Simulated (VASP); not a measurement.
Input of a VASP 6.6.1 run:

Contents of INCAR:

```
  ALGO = Fast
  EDIFF = 1E-7
  ENCUT = 520
  GGA = PS
  ISIF = 2
  ISMEAR = -1
  LASPH = True
  LCHARG = False
  LREAL = False
  LWAVE = False
  NBANDS = 22
  NELM = 60
  PREC = Accurate
  SIGMA = 0.05
```

KPOINTS

```
k-points
0
Gamma
  8 8 3
```

POSCAR

```
Na
1.0
    2.9685572510      0.0000000000      0.0000000000
   -1.4842786255      2.5708459919      0.0000000000
    0.0000000000      0.0000000000      9.4993213310
Na
4
Direct
    0.6666666667      0.3333333333      0.7500000000
    0.0000000000      0.0000000000      0.5000000000
    0.3333333333      0.6666666667      0.2500000000
    0.0000000000      0.0000000000      0.0000000000
```

Potentials or basis: VASP PAW PBE potentials, release 64 (Na_pv).

The run is started by

```console
$ cat potpaw_PBE.64/Na_pv/POTCAR > POTCAR
$ mpirun -np 1 vasp_std > vasp.out
```

**Question.** Predict the pressure.

**Answer.** 20.1 GPa.

**Question.** What does it give for the band gap on the k mesh?

**Answer.** Zero (bands 14 and 15 overlap by 4.85 eV).

Caveat: the cell stands under pressure; the PAW data sets were made with another functional, which shifts forces and pressure a little.

Run time: the PBEsol single point behind this (4 atoms in its input) took 1.7 min on one MPI rank of Intel Xeon 8259CL. The host was shared with other jobs.
